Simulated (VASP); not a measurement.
# SiRu (Pm-3m) in VASP: a series of runs

The runs below take SiRu through single point, with PBEsol.

Everything below comes from runs of VASP 6.6.1. Logs are shortened: lines on timing, memory, paths and dates and some standing lists are left out, and cuts for length are marked.

## Step 1: The cell of the first run

It takes space group Pm-3m (No. 221, cubic). Conventional cell: a = 2.758 Å, b = 2.758 Å, c = 2.758 Å, α = 90.00°, β = 90.00°, γ = 90.00°. Si (site symmetry m-3m) has 8 Ru at 2.39 Å and 6 Si at 2.76 Å within 3.2 Å. Within 3.2 Å of Ru (site symmetry m-3m) lie 8 Si at 2.39 Å and 6 Ru at 2.76 Å.

## Step 2: Single point, PBEsol

Contents of INCAR:

```
SYSTEM = SiRu
PREC = Accurate
ENCUT = 500
EDIFF = 1E-6
ISMEAR = 0
SIGMA = 0.1
LREAL = .FALSE.
LASPH = .TRUE.
NELM = 120
ALGO = Normal
ISIF = 2
LWAVE = .FALSE.
LCHARG = .TRUE.
GGA = PS
LELF = .TRUE.
LVHAR = .TRUE.
NBANDS = 16
GGA_COMPAT = .FALSE.
```

Contents of KPOINTS:

```
regular mesh
0
G
  6 6 6
  0 0 0
```

Contents of POSCAR:

```
SiRu
1.0
    2.7577180687      0.0000000000      0.0000000000
    0.0000000000      2.7577180687      0.0000000000
    0.0000000000      0.0000000000      2.7577180687
Si Ru
1 1
Direct
    0.0000000000      0.0000000000      0.0000000000
    0.5000000000      0.5000000000      0.5000000000
```

Potentials or basis: VASP PAW PBE potentials, release 64 (Si, Ru_pv).

Launch:

```
$ cat potpaw_PBE.64/Si/POTCAR potpaw_PBE.64/Ru_pv/POTCAR > POTCAR
$ mpirun -np 1 vasp_std > vasp.out
```

OUTCAR:

```text
SYSTEM = SiRu
   PREC = Accurate
   ENCUT = 500
   EDIFF = 1E-6
   ISMEAR = 0
   LREAL = .FALSE.
   LASPH = .TRUE.
   NELM = 120
   ISIF = 2
   GGA = PS

 ion  position               nearest neighbor table
   1  0.000  0.000  0.000-   2 2.39   2 2.39   2 2.39   2 2.39   2 2.39   2 2.39   2 2.39   2 2.39

   2  0.500  0.500  0.500-   1 2.39   1 2.39   1 2.39   1 2.39   1 2.39   1 2.39   1 2.39   1 2.39

  LATTYP: Found a simple cubic cell.
 ALAT       =     2.7577180687

  Lattice vectors:

 A1 = (   2.7577180687,   0.0000000000,   0.0000000000)
 A2 = (   0.0000000000,   2.7577180687,   0.0000000000)
 A3 = (   0.0000000000,   0.0000000000,   2.7577180687)

Analysis of symmetry for initial positions (statically):
=====================================================================
 Subroutine PRICEL returns:
 Original cell was already a primitive cell.

 Routine SETGRP: Setting up the symmetry group for a
 simple cubic supercell.

 Subroutine GETGRP returns: Found 48 space group operations
 (whereof 48 operations were pure point group operations)
 out of a pool of 48 trial point group operations.

The static configuration has the point symmetry O_h .

Analysis of symmetry for dynamics (positions and initial velocities):
=====================================================================
 Subroutine PRICEL returns:
 Original cell was already a primitive cell.

 Routine SETGRP: Setting up the symmetry group for a
 simple cubic supercell.

 Subroutine GETGRP returns: Found 48 space group operations
 (whereof 48 operations were pure point group operations)
 out of a pool of 48 trial point group operations.

The dynamic configuration has the point symmetry O_h .

 Subroutine INISYM returns: Found 48 space group operations
 (whereof 48 operations are pure point group operations),
 and found     1 'primitive' translations

----------------------------------------------------------------------------------------

                                     Primitive cell

  volume of cell :      20.9725

  direct lattice vectors                    reciprocal lattice vectors
     2.757718069  0.000000000  0.000000000     0.362618649  0.000000000  0.000000000
     0.000000000  2.757718069  0.000000000     0.000000000  0.362618649  0.000000000
     0.000000000  0.000000000  2.757718069     0.000000000  0.000000000  0.362618649

  length of vectors
     2.757718069  2.757718069  2.757718069     0.362618649  0.362618649  0.362618649

  position of ions in fractional coordinates (direct lattice)
     0.000000000  0.000000000  0.000000000
     0.500000000  0.500000000  0.500000000

  ion indices of the primitive-cell ions
   primitive index   ion index
                 1           1
                 2           2

----------------------------------------------------------------------------------------

 KPOINTS: regular mesh

Automatic generation of k-mesh.
 Grid dimensions read from file:
 generate k-points for:    6    6    6

 Generating k-lattice:

  Cartesian coordinates                     Fractional coordinates (reciprocal lattice)
     0.060436441  0.000000000  0.000000000     0.166666667  0.000000000  0.000000000
     0.000000000  0.060436441  0.000000000     0.000000000  0.166666667  0.000000000
     0.000000000  0.000000000  0.060436441     0.000000000  0.000000000  0.166666667

  Length of vectors
     0.060436441  0.060436441  0.060436441

  Shift w.r.t. Gamma in fractional coordinates (k-lattice)
     0.000000000  0.000000000  0.000000000

 Subroutine IBZKPT returns following result:
 ===========================================

 Found     20 irreducible k-points:

 Following reciprocal coordinates:
            Coordinates               Weight
  0.000000  0.000000  0.000000      1.000000
  0.166667  0.000000  0.000000      6.000000
  0.333333  0.000000  0.000000      6.000000
  0.500000  0.000000  0.000000      3.000000
  0.166667  0.166667  0.000000     12.000000
  0.333333  0.166667  0.000000     24.000000
[... 12 lines left out ...]
  0.500000  0.500000  0.333333      6.000000
  0.500000  0.500000  0.500000      1.000000
   k-points           NKPTS =     20   k-points in BZ     NKDIM =     20   number of bands    NBANDS=     16
   number of dos      NEDOS =    301   number of ions     NIONS =      2
   total plane-waves  NPLWV =   8000
   dimension x,y,z NGX =    20 NGY =   20 NGZ =   20
   dimension x,y,z NGXF=    40 NGYF=   40 NGZF=   40
   ions per type =               1   1
   NGX,Y,Z   is equivalent  to a cutoff of  12.06, 12.06, 12.06 a.u.
   NGXF,Y,Z  is equivalent  to a cutoff of  24.11, 24.11, 24.11 a.u.
 SYSTEM =  SiRu
   PREC   = accura    normal or accurate (medium, high low for compatibility)
   ISTART =      0    job   : 0-new  1-cont  2-samecut
   ICHARG =      2    charge: 1-file 2-atom 10-const
   ISPIN  =      1    spin polarized calculation?
   LNONCOLLINEAR =      F non collinear calculations
   LSORBIT =      F    spin-orbit coupling
   LASPH  =      T    aspherical Exc in radial PAW
   ENCUT  =  500.0 eV  36.75 Ry    6.06 a.u.   5.03  5.03  5.03*2*pi/ulx,y,z
   NELM   =    120;   NELMIN=  2; NELMDL= -5     # of ELM steps
   EDIFF  = 0.1E-05   stopping-criterion for ELM
   LREAL  =      F    real-space projection
   EDIFFG = 0.1E-04   stopping-criterion for IOM
   NSW    =      0    number of steps for IOM
   IBRION =     -1    ionic relax: 0-MD 1-quasi-New 2-CG
   NFREE  =      0    steps in history (QN), initial steepest desc. (CG)
   ISIF   =      2    stress and relaxation
   ISYM   =      2    0-nonsym 1-usesym 2-fastsym
   POTIM  = 0.5000    time-step for ionic-motion
   TEBEG  =    0.0;   TEEND  =   0.0 temperature during run
   PSTRESS=    0.0 pullay stress
   NELECT =      18.0000    total number of electrons
   NUPDOWN=      -1.0000    fix difference up-down
   EMIN   =  10.00;   EMAX   =-10.00  energy-range for DOS
   EFERMI =   0.00;   METHOD = LEGACY
   ISMEAR =     0;   SIGMA  =   0.10  broadening in eV -4-tet -1-fermi 0-gaus
   EFERMI_NEDOS =   21; number of points for ismear=-14 and -15
   IALGO  =     38    algorithm
   IMIX   =      4    mixing-type and parameters
     AMIX     =   0.40;   BMIX     =  1.00
     AMIX_MAG =   1.60;   BMIX_MAG =  1.00
  volume/ion in A,a.u.               =      10.49        70.76
  Fermi-wavevector in a.u.,A,eV,Ry     =   1.555783  2.940004 32.932385  2.420462
  Thomas-Fermi vector in A             =   2.659674
   LORBIT       =      0    0 simple, 1 ext, 2 COOP (PROOUT), +10 PAW based schemes
   GGA     = PS    functional components
   LHFCALC =     F    Hartree Fock is set to
   AEXX    =    0.0000 exact exchange contribution
   IVDW    =     0    specifies the selected vdW correction
   LEPSILON=     F    determine dielectric tensor
   LRPA    =     F    only Hartree local field effects (RPA)
 non-spin polarized calculation
 Gauss-broadening in eV      SIGMA  =   0.10
  energy-cutoff  :      500.00
  volume of cell :       20.97
 maximum number of plane-waves:       554
   NGX = 11   NGY = 11   NGZ = 11

 number of electron      17.9999993 magnetization

 Free energy of the ion-electron system (eV)
  ---------------------------------------------------
  ext. energy  EPLUGINS =         0.00000000
  ---------------------------------------------------
  free energy    TOTEN  =       -16.68809921 eV

  energy without entropy =      -16.68521840  energy(sigma->0) =      -16.68665880

 E-fermi :  16.9900     XC(G=0): -14.2653

 val. band max:       16.9593649764   @ k =   0.5000   0.3333   0.3333
 cond. band min:      17.3542504773   @ k =   0.5000   0.5000   0.0000
 fundamental gap:      0.3948855009
 Fermi energy:        16.9900262774

 k-point     1 :       0.0000    0.0000    0.0000
  band No.  band energies     occupation
      1     -26.7117      2.00000
      2     -26.7117      2.00000
      3     -26.7117      2.00000
      4       1.7866      2.00000
      5       9.8134      2.00000
      6       9.8134      2.00000
[... 8 lines left out ...]
     15      27.0574      0.00000
     16      31.1505      0.00000

 k-point     2 :       0.1667    0.0000    0.0000
  band No.  band energies     occupation
      1     -26.8461      2.00000
      2     -26.6998      2.00000
      3     -26.6998      2.00000
      4       2.4213      2.00000
      5       9.9110      2.00000
      6      10.0806      2.00000
[... 8 lines left out ...]
     15      27.7518      0.00000
     16      32.9845      0.00000

 k-point     3 :       0.3333    0.0000    0.0000
  band No.  band energies     occupation
      1     -27.1079      2.00000
      2     -26.6758      2.00000
      3     -26.6758      2.00000
      4       4.1496      2.00000
      5       8.9872      2.00000
      6      10.6988      2.00000
[... 8 lines left out ...]
     15      28.4462      0.00000
     16      30.2460      0.00000

 k-point     4 :       0.5000    0.0000    0.0000
  band No.  band energies     occupation
      1     -27.2356      2.00000
      2     -26.6638      2.00000
      3     -26.6638      2.00000
      4       6.3991      2.00000
      5       6.7694      2.00000
      6      11.0674      2.00000
[... 8 lines left out ...]
     15      27.2775      0.00000
     16      27.2775      0.00000
[... 248 lines left out ...]
 k-point    18 :       0.5000    0.3333    0.3333
  band No.  band energies     occupation
      1     -27.1233      2.00000
      2     -26.9931      2.00000
      3     -26.9843      2.00000
      4       6.8046      2.00000
      5       8.5674      2.00000
      6       8.7223      2.00000
[... 8 lines left out ...]
     15      27.0624      0.00000
     16      27.1204      0.00000

 k-point    19 :       0.5000    0.5000    0.3333
  band No.  band energies     occupation
      1     -27.1056      2.00000
      2     -27.1056      2.00000
      3     -26.9730      2.00000
      4       7.0175      2.00000
      5       8.3456      2.00000
      6       8.3456      2.00000
[... 8 lines left out ...]
     15      25.9740      0.00000
     16      27.0579      0.00000

 k-point    20 :       0.5000    0.5000    0.5000
  band No.  band energies     occupation
      1     -27.0887      2.00000
      2     -27.0887      2.00000
      3     -27.0887      2.00000
      4       7.7767      2.00000
      5       7.7767      2.00000
      6       7.7767      2.00000
[... 8 lines left out ...]
     15      24.3974      0.00000
     16      27.0530      0.00000

------------------------ aborting loop because EDIFF is reached ----------------------------------------

  FORCE on cell =-STRESS in cart. coord.  units (eV):
  Direction    XX          YY          ZZ          XY          YZ          ZX
  --------------------------------------------------------------------------------------
  -------------------------------------------------------------------------------------
  Total        8.7427382      8.7427382      8.7427382      0.0000000     -0.0000000      0.0000000
  in kB      667.8954149    667.8954149    667.8954149      0.0000000     -0.0000000      0.0000000
  external PRESSURE =     667.8954149 kB  Pullay stress =       0.0000000 kB

 VOLUME and BASIS-vectors are now :
 -----------------------------------------------------------------------------
  energy-cutoff  :      500.00
  volume of cell :       20.97
      direct lattice vectors                 reciprocal lattice vectors
     2.757718069  0.000000000  0.000000000     0.362618649  0.000000000  0.000000000
     0.000000000  2.757718069  0.000000000     0.000000000  0.362618649  0.000000000
     0.000000000  0.000000000  2.757718069     0.000000000  0.000000000  0.362618649

 POSITION                                       TOTAL-FORCE (eV/Angst)
 -----------------------------------------------------------------------------------
      0.00000      0.00000      0.00000         0.000000      0.000000      0.000000
      1.37886      1.37886      1.37886         0.000000      0.000000      0.000000
 -----------------------------------------------------------------------------------
    total drift:                               -0.000000      0.000000      0.000000

  FREE ENERGIE OF THE ION-ELECTRON SYSTEM (eV)
  ---------------------------------------------------
  free  energy   TOTEN  =       -16.6880992063 eV

  energy  without entropy=      -16.6852183978  energy(sigma->0) =      -16.68665880
```

Wall time 8.4 s (1 thread of AMD EPYC 7R43 (Zen 3), shared host); peak memory 0.09 GiB.

What came out:

```yaml
Free_energy: -16.6881 eV
Pressure: 66.8 GPa
Band_gap_on_the_k_mesh: zero (bands 9 and 10 overlap by 0.54 eV)
```

Caveat: the k points lie up to 0.38 Å⁻¹ apart, too coarse for converged energies and pressures of a metal; the PAW data sets were made with another functional, which shifts forces and pressure a little.

## Step 3: Single point, PBEsol

This run uses another cell than the first one, of 12.29 Å³/atom.

Contents of INCAR:

```
SYSTEM = SiRu
PREC = Accurate ; ENCUT = 500
EDIFF = 1E-6 ; ISMEAR = 0
SIGMA = 0.1 ; LREAL = .False.
LASPH = .True. ; NELM = 120
ALGO = Normal ; ISIF = 2
LWAVE = .False. ; LCHARG = .True.
GGA = PS ; LELF = .True.
LVHAR = .True. ; NBANDS = 16
GGA_COMPAT = .False.
```

Contents of KPOINTS:

```
Automatic mesh
0
Gamma
  8 8 8
  0 0 0
```

Contents of POSCAR:

```
SiRu
1.0
    2.9074093628      0.0000000000      0.0000000000
    0.0000000000      2.9074093628      0.0000000000
    0.0000000000      0.0000000000      2.9074093628
Si Ru
1 1
Direct
    0.0000000000      0.0000000000      0.0000000000
    0.5000000000      0.5000000000      0.5000000000
```

Potentials or basis: VASP PAW PBE potentials, release 64 (Si, Ru_pv).

Launch:

```
$ cat potpaw_PBE.64/Si/POTCAR potpaw_PBE.64/Ru_pv/POTCAR > POTCAR
$ mpirun -np 1 vasp_std > vasp.out
```

Run time: 17 s. Hardware: 1 thread of AMD EPYC 7R43 (Zen 3), shared host; peak memory 0.11 GiB.

Results (log left out):

* Free energy: -17.3590 eV
* Pressure: 0.5 GPa
* Band gap on the k mesh: zero (bands 9 and 10 overlap by 1.31 eV)

Levels at points of the mesh, in eV from the Fermi level:
```
           k point  band 7  band 8  band 9  band 10  band 11  band 12
(0.00, 0.00, 0.00)   -1.09   -1.09   -1.09     2.47     2.47     2.47
(0.50, 0.00, 0.00)   -3.57   -3.57   -0.75     1.01     5.20     8.82
(0.50, 0.50, 0.00)   -4.48   -2.71   -2.71     0.50     3.22     4.29
(0.50, 0.50, 0.50)   -3.35    0.61    0.61     2.59     2.59     2.59
```

Caveat: the PAW data sets were made with another functional, which shifts forces and pressure a little.

## Step 4: Single point, PBEsol

This run uses another cell than the first one, of 12.32 Å³/atom.

Contents of INCAR:

```
ALGO = Normal
EDIFF = 1E-6
ENCUT = 500
GGA = PS
GGA_COMPAT = False
ISIF = 2
ISMEAR = 0
LASPH = True
LCHARG = False
LREAL = False
LWAVE = False
NBANDS = 16
NELM = 120
PREC = Accurate
SIGMA = 0.1
```

Contents of KPOINTS:

```
k-points
0
Gamma
  14 14 14
```

Contents of POSCAR:

```
SiRu
1.0
    2.9097954385      0.0000000000      0.0000000000
    0.0000000000      2.9097954385      0.0000000000
    0.0000000000      0.0000000000      2.9097954385
Si Ru
1 1
Direct
    0.0000000000      0.0000000000      0.0000000000
    0.5000000000      0.5000000000      0.5000000000
```

Launch:

```
$ cat potpaw_PBE.64/Si/POTCAR potpaw_PBE.64/Ru_pv/POTCAR > POTCAR
$ mpirun -np 1 vasp_std > vasp.out
```

Run time: 50 s. Hardware: 1 thread of AMD EPYC 7R43 (Zen 3), shared host; peak memory 0.13 GiB.

It converged, with:

```
Free energy            : -17.3495 eV
Pressure               : 0.1 GPa
Band gap on the k mesh : zero (bands 9 and 10 overlap by 0.97 eV)
```

Levels at points of the mesh, in eV from the Fermi level:
```tsv
k point	band 5	band 6	band 7	band 8	band 9	band 10	band 11	band 12	band 13	band 14
(0.00, 0.00, 0.00)	-5.30	-5.30	-0.98	-0.98	-0.98	2.57	2.57	2.57	9.38	9.38
(0.50, 0.00, 0.00)	-8.49	-4.30	-3.45	-3.45	-0.64	1.11	5.31	8.91	8.91	9.34
(0.50, 0.50, 0.00)	-4.70	-4.37	-4.37	-2.59	-2.59	0.61	3.31	4.39	5.92	10.81
(0.50, 0.50, 0.50)	-7.26	-7.26	-3.25	0.72	0.72	2.69	2.69	2.69	6.46	6.46
```

Caveat: the PAW data sets were made with another functional, which shifts forces and pressure a little.

## Step 5: The runs side by side

```tsv
cell	k mesh	gap on the mesh (eV)	pressure (GPa)
a = 2.758 Å, 2 atoms	6 × 6 × 6	none	66.8
a = 2.907 Å, 2 atoms	8 × 8 × 8	none	0.5
a = 2.910 Å, 2 atoms	14 × 14 × 14	none	0.1
```

Alike in all rows: task single point; level PBEsol; potentials or basis VASP PAW PBE potentials, release 64 (Si, Ru_pv); no spin polarisation; cutoff (eV) 500; smearing gaussian 0.1 eV.

Caveats: some runs use coarse meshes; the PAW data sets were made with another functional, which shifts forces and pressure a little.

Total energies depend on the potentials used, so only differences within one code and one set of settings carry meaning.
